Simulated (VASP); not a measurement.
A run of VASP 6.6.1 is set up as follows.

The input INCAR:

```
SYSTEM = ZnB4
  PREC = Accurate
  ENCUT = 500
  EDIFF = 1E-7
  ISMEAR = 0
  SIGMA = 0.1
  LREAL = .False.
  LASPH = .True.
  NELM = 120
  ALGO = Normal
  ISIF = 3
  LWAVE = .False.
  LCHARG = .False.
  GGA = PE
  IBRION = 2
  NSW = 100
  EDIFFG = -0.01
  GGA_COMPAT = .False.
  NELMIN = 4
```

The input KPOINTS:

```
regular mesh
0
Gamma
  10 10 10
  0 0 0
```

Contents of POSCAR:

```
ZnB4
1.0
    3.9764861378      0.0000000000      0.0000000000
    0.0000000000      3.9764861378      0.0000000000
    0.0000000000      0.0000000000      3.9764861378
Zn B
1 4
Direct
    0.0000000000      0.0000000000      0.0000000000
    0.5000000000      0.5000000000      0.5000000000
    0.5000000000      0.0000000000      0.0000000000
    0.0000000000      0.5000000000      0.0000000000
    0.0000000000      0.0000000000      0.5000000000
```

Potentials or basis: VASP PAW PBE potentials, release 64 (Zn, B).

Command:

```console
$ cat potpaw_PBE.64/Zn/POTCAR potpaw_PBE.64/B/POTCAR > POTCAR
$ mpirun -np 1 vasp_std > vasp.out
```

(1) Predict the space group after relaxing (to 0.1 Å).

(2) What does it give for the relaxed volume?

(3) Estimate the relaxed cell.

(4) What does it give for the band gap on the k mesh?

Answers

(1) Pm-3m (No. 221).

(2) 12.52 Å³/atom.

(3) a = 3.971 Å, b = 3.971 Å, c = 3.971 Å, α = 90.00°, β = 90.00°, γ = 90.00°.

(4) zero (bands 12 and 13 overlap by 3.93 eV).

The PBE cell relaxation behind this (5 atoms in its input) needed 2.4 min on one MPI rank of Intel Xeon (Emerald Rapids). The host was shared with other jobs.
